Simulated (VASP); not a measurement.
ZnMo2Se4: single point with PBE

ZnMo2Se4:

```
Mo Se Zn
1.0
     3.31337    0.00000    0.00000
    -1.65668    2.86946    0.00000
     0.00000    0.00000   17.87541
Mo Se Zn
2 4 1
Direct
  0.67307 0.33254 0.23753
  0.00885 0.99868 0.77248
  0.99409 0.99445 0.33237
  0.67868 0.34412 0.67914
  0.66104 0.34435 0.86783
  0.00895 0.99581 0.14557
  0.00429 0.00779 0.52151
```

This cell differs from its parent crystal: atoms moved at random.

| Item | Value |
| --- | --- |
| Program | VASP 6.6.1 |
| Task | single point |
| Functional | PBE |
| Potentials or basis | VASP PAW PBE potentials, release 64 (Mo_sv, Se, Zn) |
| Cutoff | 520 eV |
| k mesh | 9 × 9 × 2 |
| Occupations | fermi-dirac, width 0.05 eV |
| Spin | no spin polarisation |

| Property | Result |
| --- | --- |
| Pressure | -0.1 GPa |
| Largest force | 1.012 eV/Å |
| Band gap on the k mesh | 0.20 eV (least direct gap 0.22 eV) |

Forces on the atoms (eV/Å):
```
Mo  -0.137 -0.192  0.629
Mo  -0.610  0.560  0.581
Se   0.242  0.104 -0.215
Se   0.110 -0.298 -0.131
Se   0.499 -0.261 -0.383
Se  -0.104  0.088 -0.411
Zn   0.001  0.000 -0.069
```

Stress tensor (GPa, compression positive):
```
-0.44  0.17  1.17
 0.17  0.09  0.08
 1.17  0.08  0.10
```

Levels at points of the mesh, in eV from the valence-band top:
| k point | band 28 | band 29 | band 30 | band 31 | band 32 | band 33 | band 34 | band 35 | band 36 | band 37 |
| --- | --- | --- | --- | --- | --- | --- | --- | --- | --- | --- |
| (0.00, 0.00, 0.00) | -2.45 | -2.34 | -2.08 | -1.53 | -1.26 | 1.38 | 1.48 | 1.63 | 1.71 | 1.82 |
| (0.00, 0.00, 0.50) | -2.44 | -2.33 | -2.08 | -1.68 | -1.20 | 1.38 | 1.48 | 1.63 | 1.71 | 1.82 |

Run time: 14 min on 1 thread of Intel(R) Xeon(R) Processor (Emerald Rapids), on a shared host, peak memory 0.68 GiB.

Caveat: the cell differs from its parent crystal (atoms moved at random); forces of over 1 eV/Å act on the atoms, so gaps and moduli don't describe the material at rest. A k mesh can miss the band edges.
